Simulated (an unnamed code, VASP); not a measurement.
## SiNi in VASP and in the unnamed code

```
CELL_PARAMETERS angstrom
0.00000 3.39706 5.59850
5.13841 0.00000 5.59850
5.13841 3.39706 0.00000
ATOMIC_POSITIONS crystal
Si 0.25747 0.32837 0.49253
Si 0.75747 0.82837 0.99253
Si 0.24253 0.17163 0.00747
Si 0.74253 0.67163 0.50747
Si 0.17163 0.74253 0.57837
Si 0.67163 0.24253 0.07837
Si 0.32837 0.75747 0.92163
Si 0.82837 0.25747 0.42163
Ni 0.21508 0.47349 0.03492
Ni 0.71508 0.97349 0.53492
Ni 0.28492 0.02651 0.46508
Ni 0.78492 0.52651 0.96508
Ni 0.02651 0.78492 0.22349
Ni 0.52651 0.28492 0.72349
Ni 0.47349 0.71508 0.27651
Ni 0.97349 0.21508 0.77651
```

Alike in both runs: task single point; functional r2SCAN; k mesh 4 × 4 × 4; occupations methfessel-paxton of order 1, width 0.1 eV; no spin polarisation.

|  | VASP | unnamed code |
| --- | --- | --- |
| version | VASP 6.6.1 | unnamed code |
| potentials or method | VASP PAW PBE potentials, release 64 (Si, Ni) | plane-wave PAW DFT |
| plane-wave cutoff (eV) | 660 | 500 |
| valence electrons in the cell | 112 | 176 |

|  | VASP | unnamed code | unnamed code less VASP |
| --- | --- | --- | --- |
| pressure (GPa) | -5.0 | -4.7 | +0.26 |
| traceless stress, the component that is largest in VASP (GPa) | 0.37 | 0.23 | -0.137 |
| rms of the force components (eV/Å) | 0.052 | 0.052 | 0.0000 |

VASP's potentials were made for PBE, not for r2SCAN. Atom by atom the forces differ by 0.006 eV/Å (rms over components). VASP's potentials hold 112 valence electrons a cell and the unnamed code's 176, so a difference there can come from the potentials and not from the codes.

Run times:

- unnamed code: 4.8 s of wall time on 1 NVIDIA H100 GPU, with 2 threads of an AMD EPYC 7R13 (Zen 3).

Each time is that of a single run on a shared host, so it is rough. A time includes anything else that the run computed. The unnamed code was a development build. These times show the scale of the cost.
